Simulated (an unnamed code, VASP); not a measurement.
## CdS: VASP beside the unnamed code

```
Cd S
1.0
     4.26117    0.00000    0.00000
    -2.13058    3.69028    0.00000
     0.00000    0.00000    5.80417
Cd S
1 1
Direct
  0.00000 0.00000 0.44269
  0.66667 0.33333 0.43431
```

Alike in both runs: task relaxation of cell and atoms; functional revPBE; dispersion D3(BJ); k mesh 7 × 7 × 5; occupations fermi-dirac, width 0.05 eV; no spin polarisation.

```csv
,VASP,unnamed code
version,VASP 6.6.1,unnamed code
potentials or method,"VASP PAW PBE potentials, release 64 (Cd, S)",unnamed-code PAW
plane-wave cutoff (eV),550,420
valence electrons in the cell,18,26
```

The unnamed code gave:

- relaxed volume (Å³/atom): 20.29
- relaxed length of the cell vector where the two differ most in proportion (Å): 3.702

**Question.** What did VASP give for the same quantities?

**Answer.** Relaxed volume (Å³/atom): 20.40; relaxed length of the cell vector where the two differ most in proportion (Å): 3.710.

VASP's potentials were made for PBE, not for revPBE. VASP's potentials hold 18 valence electrons a cell and the unnamed code's 26, so a difference there can come from the potentials and not from the codes.

Noted on VASP's run: the volume moved by over 15 %. Noted on the unnamed code's run: the volume moved by over 15 %; the plane-wave basis is chosen anew once the cell has moved, so the energies of steps on either side of that aren't comparable.

How long it took:

|  | VASP | unnamed code |
| --- | --- | --- |
| wall time | not given | 29 s |
| run on | 4 cores (one MPI rank each) | 2 threads |
| processor | Intel Xeon Platinum 8259CL (Skylake/Cascade Lake) | Intel Xeon 6975P-C (Granite Rapids) |
| launch command | `mpirun -np 4 vasp_std > vasp.out` | `dft run input.yaml --threads 2 --pin off --max-ram 5632MiB --backend cpu --events-out ev --progress --plain --runs-dir out` |

Each run was timed once on a host shared with other jobs, which can slow it. The unnamed code's time covers its whole relaxation, of 20 steps. The unnamed code was a development build.
